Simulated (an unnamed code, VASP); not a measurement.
SiB4C: VASP beside the unnamed code

Contents of INCAR:

```
  ALGO = Normal
  EDIFF = 1E-6
  ENCUT = 520
  GGA = PE
  ISIF = 2
  ISMEAR = 0
  LASPH = True
  LCHARG = False
  LREAL = False
  LWAVE = False
  NBANDS = 19
  NELM = 60
  PREC = Accurate
  SIGMA = 0.1
```

Contents of KPOINTS:

```
k-points
0
Gamma
  6 6 4
```

POSCAR

```
SiB4C
1.0
    3.1560375600      0.0000000000      0.0000000000
    0.0000000000      3.1560375600      0.0000000000
    0.0000000000      0.0000000000      5.2883065800
Si B C
1 4 1
Direct
    0.0000000000      0.0000000000      0.0000000000
    0.0000000000      0.0000000000      0.5993260100
    0.5000000000      0.5000000000      0.0993470000
    0.5000000000      0.5000000000      0.9006530000
    0.0000000000      0.0000000000      0.4006739900
    0.5000000000      0.5000000000      0.5000000000
```

Input for the unnamed code:

```yaml
crystal:
  lattice:
    - [3.15603756, 0.0, 0.0]
    - [0.0, 3.15603756, 0.0]
    - [0.0, 0.0, 5.28830658]
  atoms:
    - { symbol: Si, position: [0.0, 0.0, 0.0] }
    - { symbol: B, position: [0.0, 0.0, 0.59932601] }
    - { symbol: B, position: [0.5, 0.5, 0.099347] }
    - { symbol: B, position: [0.5, 0.5, 0.900653] }
    - { symbol: B, position: [0.0, 0.0, 0.40067399] }
    - { symbol: C, position: [0.5, 0.5, 0.5] }
basis:
  ecutwfc: 420
kpoints:
  mp_grid: { grid: [6, 6, 4] }
hamiltonian:
  xc: pbe
scf:
  occupations: { method: gaussian, width: 0.1 }
  lower_state_search: "off"
output:
  forces: true
  stress: true
  eigenvalues: true
```

Change from the starting cell: species swapped into the LaNdC4 type (P4/mmm, No. 123).

Alike in both runs: task single point; functional PBE; k mesh 6 × 6 × 4; occupations gaussian, width 0.1 eV; no spin polarisation.

```csv
,VASP,unnamed code
version,VASP 6.6.1,unnamed code
potentials or method,"VASP PAW PBE potentials, release 64 (Si, B, C)","scalar-relativistic, plane waves, PAW"
plane-wave cutoff (eV),520,420
valence electrons in the cell,20,20
```

The unnamed code gave:

```
gap on the k mesh at the Fermi level (eV) : none
rms of the force components (eV/Å)        : 22.010
```

Question: Which values does VASP return?

Answer: gap on the k mesh at the Fermi level (eV): none; rms of the force components (eV/Å): 22.715.

Atom by atom the forces differ by 0.706 eV/Å (rms over components). A gap of «none» marks a metal or a gap that the smearing closes. The functional is the same, so the differences come from potentials, cutoffs and numerics.

Time and hardware:

|  | VASP | unnamed code |
| --- | --- | --- |
| wall time | not given | 1.1 s |
| run on | 1 core | 1 thread |
| processor | Intel Xeon 6975P-C (Granite Rapids) | Intel Xeon 6975P-C (Granite Rapids) |
| launch command | `mpirun -np 1 vasp_std > vasp.out` | `dft run input.yaml --threads 1 --pin off --max-ram 2560MiB --backend cpu --events-out ev --progress --plain --runs-dir out` |

Each time is that of a single run on a shared host, so it is rough. A run may also have computed things that aren't shown. The unnamed code was a development build. These times show the scale of the cost.
